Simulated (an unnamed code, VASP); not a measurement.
## Ir12S: VASP beside the unnamed code

```
CELL_PARAMETERS angstrom
5.43090 0.00000 0.00000
0.00000 5.43090 0.00000
0.00000 0.00000 21.00140
ATOMIC_POSITIONS crystal
Ir 0.25000 0.25000 0.19046
Ir 0.25000 0.75000 0.19046
Ir 0.75000 0.25000 0.19046
Ir 0.75000 0.75000 0.19046
Ir 0.00000 0.00000 0.27858
Ir 0.00000 0.50000 0.27858
Ir 0.50000 0.00000 0.27858
Ir 0.50000 0.50000 0.27858
Ir 0.25000 0.25000 0.36671
Ir 0.25000 0.75000 0.36671
Ir 0.75000 0.25000 0.36671
Ir 0.75000 0.75000 0.36671
S 0.25000 0.50000 0.48575
```

Alike in both runs: task single point; functional PBE; dispersion D3(BJ); k mesh 5 × 5 × 1; occupations gaussian, width 0.1 eV; no spin polarisation.

|  | VASP | unnamed code |
| --- | --- | --- |
| version | VASP 6.6.1 | unnamed code |
| potentials or method | VASP PAW PBE potentials, release 64 (Ir, S) | scalar-relativistic, plane waves, PAW |
| plane-wave cutoff (eV) | 520 | 420 |
| valence electrons in the cell | 114 | 210 |

```csv
,VASP,unnamed code,unnamed code less VASP
gap on the k mesh at the Fermi level (eV),none,none,-
rms of the force components (eV/Å),0.762,0.754,-0.0077
```

Atom by atom the forces differ by 0.025 eV/Å (rms over components). A gap of «none» marks a metal or a gap that the smearing closes. VASP's potentials hold 114 valence electrons a cell and the unnamed code's 210, so a difference there can come from the potentials and not from the codes.

Spin-orbit coupling is off throughout.

Time and hardware:

- unnamed code: 72 s of wall time on 2 threads of an Arm Neoverse N1, started by `dft run input.yaml --threads 2 --pin off --max-ram 6144MiB --backend cpu --events-out ev --progress --plain --runs-dir out`.

Each run was timed once on a shared host, so it is rough. A time includes anything else that the run computed. The unnamed code was a development build. These times show the scale of the cost.
